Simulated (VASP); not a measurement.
# La in VASP: single point with PBE

Aim: the single point of La with PBE.

Everything below comes from runs of VASP 6.6.1. Logs are shortened: lines on timing, memory, paths and dates and some standing lists are left out, and cuts for length are marked.

**1. The cell of the first run**

The cell holds a sublattice, 1 atom: a = 3.920 Å, b = 3.920 Å, c = 3.920 Å, α = 90.00°, β = 90.00°, γ = 90.00°.

**2. Single point, PBE**

INCAR

```
SYSTEM = La
ALGO     = Normal         ! electronic algorithm
EDIFF    = 1E-6           ! SCF threshold, eV
ENCUT    = 400            ! plane-wave cutoff, eV
GGA      = PE             ! functional
GGA_COMPAT= .FALSE.      
ISIF     = 2              ! what is computed and relaxed
ISMEAR   = 0              ! smearing method
LASPH    = .TRUE.         ! aspherical terms in the spheres
LCHARG   = .FALSE.        ! write CHGCAR
LMAXMIX  = 6              ! l up to which the mixer works
LREAL    = .FALSE.        ! projectors in reciprocal space
LWAVE    = .FALSE.        ! write WAVECAR
NBANDS   = 12             ! bands
NELM     = 200            ! most SCF steps
PREC     = Accurate       ! precision mode
SIGMA    = 0.1            ! smearing width, eV
```

KPOINTS

```
k-points
0
G
  6 6 6
  0 0 0
```

POSCAR

```
La
1.0
    3.9200000000      0.0000000000      0.0000000000
    0.0000000000      3.9200000000      0.0000000000
    0.0000000000      0.0000000000      3.9200000000
La
1
Direct
    0.0000000000      0.0000000000      0.0000000000
```

Potentials or basis: VASP PAW PBE potentials, release 64 (La).

Launch:

```sh
$ cat potpaw_PBE.64/La/POTCAR > POTCAR
$ mpirun -np 1 vasp_std > vasp.out
```

OUTCAR:

```text
SYSTEM = La
   EDIFF = 1E-6
   ENCUT = 400
   GGA = PE
   ISIF = 2
   ISMEAR = 0
   LASPH = .TRUE.
   LREAL = .FALSE.
   NELM = 200
   PREC = Accurate

 ion  position               nearest neighbor table
   1  0.000  0.000  0.000-

  LATTYP: Found a simple cubic cell.
 ALAT       =     3.9200000000

  Lattice vectors:

 A1 = (   3.9200000000,   0.0000000000,   0.0000000000)
 A2 = (   0.0000000000,   3.9200000000,   0.0000000000)
 A3 = (   0.0000000000,   0.0000000000,   3.9200000000)

Analysis of symmetry for initial positions (statically):
=====================================================================
 Subroutine PRICEL returns:
 Original cell was already a primitive cell.

 Routine SETGRP: Setting up the symmetry group for a
 simple cubic supercell.

 Subroutine GETGRP returns: Found 48 space group operations
 (whereof 48 operations were pure point group operations)
 out of a pool of 48 trial point group operations.

The static configuration has the point symmetry O_h .

Analysis of symmetry for dynamics (positions and initial velocities):
=====================================================================
 Subroutine PRICEL returns:
 Original cell was already a primitive cell.

 Routine SETGRP: Setting up the symmetry group for a
 simple cubic supercell.

 Subroutine GETGRP returns: Found 48 space group operations
 (whereof 48 operations were pure point group operations)
 out of a pool of 48 trial point group operations.

The dynamic configuration has the point symmetry O_h .

 Subroutine INISYM returns: Found 48 space group operations
 (whereof 48 operations are pure point group operations),
 and found     1 'primitive' translations

----------------------------------------------------------------------------------------

                                     Primitive cell

  volume of cell :      60.2363

  direct lattice vectors                    reciprocal lattice vectors
     3.920000000  0.000000000  0.000000000     0.255102041  0.000000000  0.000000000
     0.000000000  3.920000000  0.000000000     0.000000000  0.255102041  0.000000000
     0.000000000  0.000000000  3.920000000     0.000000000  0.000000000  0.255102041

  length of vectors
     3.920000000  3.920000000  3.920000000     0.255102041  0.255102041  0.255102041

[... 77 lines left out ...]
   IBRION =     -1    ionic relax: 0-MD 1-quasi-New 2-CG
   NFREE  =      0    steps in history (QN), initial steepest desc. (CG)
   ISIF   =      2    stress and relaxation
   ISYM   =      2    0-nonsym 1-usesym 2-fastsym
   POTIM  = 0.5000    time-step for ionic-motion
   TEBEG  =    0.0;   TEEND  =   0.0 temperature during run
   PSTRESS=    0.0 pullay stress
   NELECT =      11.0000    total number of electrons
   NUPDOWN=      -1.0000    fix difference up-down
   EMIN   =  10.00;   EMAX   =-10.00  energy-range for DOS
   EFERMI =   0.00;   METHOD = LEGACY
   ISMEAR =     0;   SIGMA  =   0.10  broadening in eV -4-tet -1-fermi 0-gaus
   EFERMI_NEDOS =   21; number of points for ismear=-14 and -15
   IALGO  =     38    algorithm
   IMIX   =      4    mixing-type and parameters
     AMIX     =   0.40;   BMIX     =  1.00
     AMIX_MAG =   1.60;   BMIX_MAG =  1.00
  volume/ion in A,a.u.               =      60.24       406.49
  Fermi-wavevector in a.u.,A,eV,Ry     =   0.928795  1.755167 11.737193  0.862659
  Thomas-Fermi vector in A             =   2.055009
   LORBIT       =      0    0 simple, 1 ext, 2 COOP (PROOUT), +10 PAW based schemes
   GGA     = PE    functional components
   LHFCALC =     F    Hartree Fock is set to
   AEXX    =    0.0000 exact exchange contribution
   IVDW    =     0    specifies the selected vdW correction
   LEPSILON=     F    determine dielectric tensor
   LRPA    =     F    only Hartree local field effects (RPA)
 non-spin polarized calculation
 Gauss-broadening in eV      SIGMA  =   0.10
  energy-cutoff  :      400.00
  volume of cell :       60.24
 maximum number of plane-waves:      1108
 NGX is ok and might be reduce to    28
   NGX = 13   NGY = 13   NGZ = 13

 number of electron      10.9999996 magnetization

 Free energy of the ion-electron system (eV)
  ---------------------------------------------------
  ext. energy  EPLUGINS =         0.00000000
  ---------------------------------------------------
  free energy    TOTEN  =        -3.85026868 eV

  energy without entropy =       -3.82893234  energy(sigma->0) =       -3.83960051

 E-fermi :   3.9350     XC(G=0):  -7.7322

 val. band max:        3.8972918608   @ k =   0.5000   0.1667   0.0000
 cond. band min:       3.9401114007   @ k =   0.5000   0.5000   0.3333
 fundamental gap:      0.0428195398
 Fermi energy:         3.9350346609

 k-point     1 :       0.0000    0.0000    0.0000
  band No.  band energies     occupation
      1     -29.8256      2.00000
      2     -13.2113      2.00000
      3     -13.2113      2.00000
      4     -13.2113      2.00000
      5       1.1949      2.00000
      6       3.4172      2.00000
      7       3.4172      2.00000
      8       4.8427      0.00000
      9       4.8427      0.00000
     10       4.8433      0.00000
     11       4.9079      0.00000
     12       4.9088      0.00000
[... 271 lines left out ...]
 k-point    20 :       0.5000    0.5000    0.5000
  band No.  band energies     occupation
      1     -29.7208      2.00000
      2     -13.5648      2.00000
      3     -13.5648      2.00000
      4     -13.5648      2.00000
      5       3.6227      1.99999
      6       3.6227      1.99999
      7       3.6227      1.99999
      8       4.6809      0.00000
      9       4.8231      0.00000
     10       4.8231      0.00000
     11       4.8231      0.00000
     12       5.0165      0.00000

------------------------ aborting loop because EDIFF is reached ----------------------------------------

  FORCE on cell =-STRESS in cart. coord.  units (eV):
  Direction    XX          YY          ZZ          XY          YZ          ZX
  --------------------------------------------------------------------------------------
  -------------------------------------------------------------------------------------
  Total       -1.8534815     -1.8534815     -1.8534815      0.0000000      0.0000000     -0.0000000
  in kB      -49.2992875    -49.2992875    -49.2992875      0.0000000      0.0000000     -0.0000000
  external PRESSURE =     -49.2992875 kB  Pullay stress =       0.0000000 kB

 VOLUME and BASIS-vectors are now :
 -----------------------------------------------------------------------------
  energy-cutoff  :      400.00
  volume of cell :       60.24
      direct lattice vectors                 reciprocal lattice vectors
     3.920000000  0.000000000  0.000000000     0.255102041  0.000000000  0.000000000
     0.000000000  3.920000000  0.000000000     0.000000000  0.255102041  0.000000000
     0.000000000  0.000000000  3.920000000     0.000000000  0.000000000  0.255102041

 POSITION                                       TOTAL-FORCE (eV/Angst)
 -----------------------------------------------------------------------------------
      0.00000      0.00000      0.00000         0.000000      0.000000      0.000000
 -----------------------------------------------------------------------------------
    total drift:                                0.000000      0.000000     -0.000000

  FREE ENERGIE OF THE ION-ELECTRON SYSTEM (eV)
  ---------------------------------------------------
  free  energy   TOTEN  =        -3.8502686825 eV

  energy  without entropy=       -3.8289323388  energy(sigma->0) =       -3.83960051
```

stdout:

```text
POSCAR found type information on POSCAR La
 POSCAR found :  1 types and       1 ions
 scaLAPACK will be used
 LDA part: xc-table for (Slater+PW92), standard interpolation
 POSCAR, INCAR and KPOINTS ok, starting setup
 FFT: planning ... GRIDC
 FFT: planning ... GRID_SOFT
 FFT: planning ... GRID
 WAVECAR not read
 entering main loop
```

It took 19 s on 1 thread of Intel Xeon 8259CL, shared host; peak memory 0.16 GiB.

What came out:

* Free energy: -3.8503 eV
* Pressure: -4.9 GPa

Levels at points of the mesh, in eV from the Fermi level:
| k point | band 3 | band 4 | band 5 | band 6 | band 7 | band 8 |
| --- | --- | --- | --- | --- | --- | --- |
| (0.00, 0.00, 0.00) | -17.15 | -17.15 | -2.74 | -0.52 | -0.52 | 0.91 |
| (0.50, 0.00, 0.00) | -17.10 | -17.10 | -1.07 | -0.07 | 0.46 | 0.76 |
| (0.50, 0.50, 0.00) | -17.56 | -17.07 | -1.09 | 0.05 | 0.77 | 0.77 |
| (0.50, 0.50, 0.50) | -17.50 | -17.50 | -0.31 | -0.31 | -0.31 | 0.75 |

Caveat: spin-orbit coupling is left out, which moves the levels of the heavy elements.
